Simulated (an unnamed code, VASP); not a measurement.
**ZnS: VASP beside the unnamed code**

The input INCAR:

```
PREC = Accurate
ENCUT = 520
EDIFF = 1E-7
ISMEAR = 0
SIGMA = 0.1
LREAL = F
LASPH = T
NELM = 100
ALGO = Normal
ISIF = 2
LWAVE = F
LCHARG = F
GGA = PE
NBANDS = 26
```

The input KPOINTS:

```
regular mesh
0
Gamma
  8 8 5
```

The input POSCAR:

```
ZnS
1.0
    3.8110000000      0.0000000000      0.0000000000
   -1.9055000000      3.3004228138      0.0000000000
    0.0000000000      0.0000000000      6.2340000000
Zn S
2 2
Direct
    0.6666666667      0.3333333333      0.5000000000
    0.3333333333      0.6666666667      0.0000000000
    0.6666666667      0.3333333333      0.8850000000
    0.3333333333      0.6666666667      0.3850000000
```

Contents of input.yaml:

```yaml
crystal:
  lattice:
    - [3.811, 0.0, 0.0]
    - [-1.9055, 3.3004228138, 0.0]
    - [0.0, 0.0, 6.234]
  atoms:
    - { symbol: Zn, position: [0.6666666667, 0.3333333333, 0.5] }
    - { symbol: Zn, position: [0.3333333333, 0.6666666667, 0.0] }
    - { symbol: S, position: [0.6666666667, 0.3333333333, 0.885] }
    - { symbol: S, position: [0.3333333333, 0.6666666667, 0.385] }
hamiltonian:
  xc: pbe
  pseudopotentials: { kind: paw }
kpoints:
  mp_grid: { grid: [8, 8, 5] }
scf:
  occupations: { method: gaussian, width: 0.1 }
output:
  forces: true
  stress: true
  eigenvalues: true
  write_density: true
  write_potential: true
  elf: true
  volumetric_format: npy
```

Alike in both runs: task single point; functional PBE; k mesh 8 × 8 × 5; occupations gaussian, width 0.1 eV; no spin polarisation.

|  | VASP | unnamed code |
| --- | --- | --- |
| version | VASP 6.6.1 | unnamed code |
| potentials or method | VASP PAW PBE potentials, release 64 (Zn, S) | unnamed-code PAW |
| plane-wave cutoff (eV) | 520 | 420 |
| valence electrons in the cell | 36 | 36 |

```csv
,VASP,unnamed code,unnamed code less VASP
gap on the k mesh at the Fermi level (eV),2.25,2.25,-0.006
least direct gap on the mesh (eV),2.25,2.25,-0.006
pressure (GPa),2.5,2.3,-0.16
"traceless stress, the component that is largest in VASP (GPa)",-1.37,-1.35,+0.024
rms of the force components (eV/Å),0.186,0.184,-0.0019
```

Atom by atom the forces differ by 0.002 eV/Å (rms over components).

Noted on the unnamed code's run: odd divisions of the mesh miss points on the zone boundary, where band edges often lie, so the gap on the mesh can be too wide.

Time and hardware:

|  | VASP | unnamed code |
| --- | --- | --- |
| wall time | not given | 6.4 s |
| run on | 1 core | 2 threads |
| processor | Intel Xeon 6975P-C (Granite Rapids) | Intel Xeon at 2.5 GHz (Skylake/Cascade Lake) |
| launch command | `mpirun -np 1 vasp_std > vasp.out` | `dft run input.yaml --threads 2 --pin off --max-ram 5632MiB --backend cpu --events-out ev --progress --plain --runs-dir out` |

Each time is that of a single run on a host shared with other jobs, which can slow it. A run may also have computed things that aren't shown. The unnamed code was a development build. These times show the scale of the cost.
